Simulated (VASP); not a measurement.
Input of a VASP 6.6.1 run:

The input INCAR:

```
ALGO = Normal
EDIFF = 1E-6
ENCUT = 600
GGA = PE
GGA_COMPAT = False
ISIF = 2
ISMEAR = 0
LASPH = True
LCHARG = False
LREAL = False
LWAVE = False
NBANDS = 16
NELM = 120
PREC = Accurate
SIGMA = 0.05
```

File KPOINTS:

```
k-points
0
Gamma
  9 9 6
```

POSCAR

```
MgO
1.0
    3.3449000000      0.0000000000      0.0000000000
   -1.6724500000      2.8967683731      0.0000000000
    0.0000000000      0.0000000000      4.4506000000
Mg O
2 2
Direct
    0.6666666667      0.3333333333      0.7500000000
    0.3333333333      0.6666666667      0.2500000000
    0.6666666667      0.3333333333      0.2500000000
    0.3333333333      0.6666666667      0.7500000000
```

Potentials or basis: VASP PAW PBE potentials, release 64 (Mg, O).

The run is started by

```sh
$ cat potpaw_PBE.64/Mg/POTCAR potpaw_PBE.64/O/POTCAR > POTCAR
$ mpirun -np 1 vasp_std > vasp.out
```

**Question.** What does it give for the pressure?

**Answer.** 9.1 GPa.

**Question.** Predict the band gap on the k mesh.

**Answer.** 3.44 eV.

Stress tensor (GPa, compression positive):
```
15.04  0.00  0.00
 0.00 15.04  0.00
 0.00  0.00 -2.92
```

Caveat: the stress differs along the axes, from -3 to 15 GPa.

Timing: the PBE single point behind this (4 atoms in its input) needed 34 s on one MPI rank of Intel Xeon 8259CL. The host was shared with other jobs, which can slow a run.
